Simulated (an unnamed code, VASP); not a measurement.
# TaN: VASP beside the unnamed code

INCAR

```
  PREC = Accurate
  ENCUT = 520
  EDIFF = 1E-6
  ISMEAR = 0
  SIGMA = 0.15
  LREAL = False
  LASPH = True
  NELM = 60
  ALGO = Normal
  ISIF = 2
  LWAVE = False
  LCHARG = False
  GGA = PE
  NBANDS = 15
```

KPOINTS

```
Automatic mesh
0
Gamma
  18 18 18
```

File POSCAR:

```
TaN
1.0
    0.0000000000      2.2338367647      2.1566632413
    2.2338367647      0.0000000000      2.1566632413
    2.2338367647      2.2338367647      0.0000000000
Ta N
1 1
Direct
    0.4984171920      0.5015828080      0.5015828080
    0.0204473300     -0.0204473300     -0.0204473300
```

Input for the unnamed code:

```yaml
crystal:
  lattice:
    - [0.0, 2.2338367647, 2.1566632413]
    - [2.2338367647, 0.0, 2.1566632413]
    - [2.2338367647, 2.2338367647, 0.0]
  atoms:
    - { symbol: Ta, position: [0.498417192, 0.501582808, 0.501582808] }
    - { symbol: "N", position: [0.02044733, -0.02044733, -0.02044733] }
basis:
  ecutwfc: 520.0
kpoints:
  mp_grid: { grid: [18, 18, 18] }
hamiltonian:
  xc: pbe
  pseudopotentials: { kind: paw, paw: { folder: soft_1 } }
scf:
  occupations: { method: gaussian, width: 0.15 }
output:
  forces: true
  stress: true
  eigenvalues: true
```

Change from the starting cell: mode 4 frozen in at -0.090 Å, strain +e along z and -e/2 along x and y -0.0233.

Alike in both runs: task single point; functional PBE; k mesh 18 × 18 × 18; occupations gaussian, width 0.15 eV; no spin polarisation.

```csv
,VASP,unnamed code
version,VASP 6.6.1,unnamed code
potentials or method,"VASP PAW PBE potentials, release 64 (Ta_pv, N)","scalar-relativistic, plane waves, PAW"
plane-wave cutoff (eV),520,520
valence electrons in the cell,16,18
```

|  | VASP | unnamed code | unnamed code less VASP |
| --- | --- | --- | --- |
| gap on the k mesh at the Fermi level (eV) | none | none | - |
| pressure (GPa) | 3.5 | 2.5 | -1.01 |
| traceless stress, the component that is largest in VASP (GPa) | 12.73 | 12.60 | -0.133 |
| rms of the force components (eV/Å) | 0.350 | 0.351 | +0.0006 |

Atom by atom the forces differ by 0.001 eV/Å (rms over components). A gap of «none» marks a metal or a gap that the smearing closes. VASP's potentials hold 16 valence electrons a cell and the unnamed code's 18, so a difference there can come from the potentials and not from the codes.

Spin-orbit coupling is off throughout.

Run times:

- unnamed code: 35 s of wall time on 1 thread of an Intel Xeon Platinum 8259CL (Skylake/Cascade Lake), started by `dft run input.yaml --threads 1 --pin off --max-ram 2048MiB --backend cpu --events-out ev --progress --plain --runs-dir out`.

Each run was timed once on a shared host, so it is rough. A time includes anything else that the run computed. The unnamed code was a development build.
